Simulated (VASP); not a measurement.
A run of VASP 6.6.1 is set up as follows.

INCAR

```
SYSTEM = CdHg2Se3
  PREC = Accurate
  ENCUT = 500
  EDIFF = 1E-6
  ISMEAR = 0
  SIGMA = 0.1
  LREAL = .False.
  LASPH = .True.
  NELM = 120
  ALGO = Normal
  ISIF = 2
  LWAVE = .False.
  LCHARG = .False.
  GGA = PE
  NBANDS = 66
  GGA_COMPAT = .False.
```

KPOINTS

```
regular mesh
0
Gamma
  6 6 1
  0 0 0
```

The input POSCAR:

```
CdHg2Se3
1.0
    4.4131039000      0.0000000000      0.0000000000
   -2.2065520000      3.8218601000      0.0000000000
    0.0000000000      0.0000000000     21.6237830000
Cd Hg Se
2 4 6
Direct
    0.6666667000      0.3333333000      0.6661030000
    0.3333333000      0.6666667000      0.1661030000
    0.6666667000      0.3333333000      0.0005720000
    0.6666667000      0.3333333000      0.3327900000
    0.3333333000      0.6666667000      0.5005720000
    0.3333333000      0.6666667000      0.8327900000
    0.6666667000      0.3333333000      0.1262640000
    0.6666667000      0.3333333000      0.4583820000
    0.6666667000      0.3333333000      0.7908880000
    0.3333333000      0.6666667000      0.2908880000
    0.3333333000      0.6666667000      0.6262640000
    0.3333333000      0.6666667000      0.9583820000
```

Potentials or basis: VASP PAW PBE potentials, release 64 (Cd, Hg, Se).

Launch:

```sh
$ cat potpaw_PBE.64/Cd/POTCAR potpaw_PBE.64/Hg/POTCAR potpaw_PBE.64/Se/POTCAR > POTCAR
$ mpirun -np 1 vasp_std > vasp.out
```

What does it give for the pressure?

0.2 GPa.

Predict the largest force.

0.007 eV/Å.

What does it give for the band gap on the k mesh?

Zero (filled and empty bands touch).

Forces in eV/Å, atoms in the order of the input:
```
Cd   0.000  0.000  0.002
Cd   0.000  0.000  0.002
Hg   0.000  0.000  0.007
Hg   0.000  0.000  0.003
Hg   0.000  0.000  0.007
Hg   0.000  0.000  0.003
Se   0.000  0.000 -0.004
Se   0.000  0.000 -0.007
Se   0.000  0.000 -0.002
Se   0.000  0.000 -0.002
Se   0.000  0.000 -0.004
Se   0.000  0.000 -0.007
```

Caveat: semilocal functionals underestimate gaps, and a narrow one can read as zero; spin-orbit coupling is left out, which moves the levels of the heavy elements.

The PBE single point behind this (12 atoms in its input) took 4.1 min of wall time on one MPI rank of Intel Xeon (Emerald Rapids). The host was shared, so the time is rough.
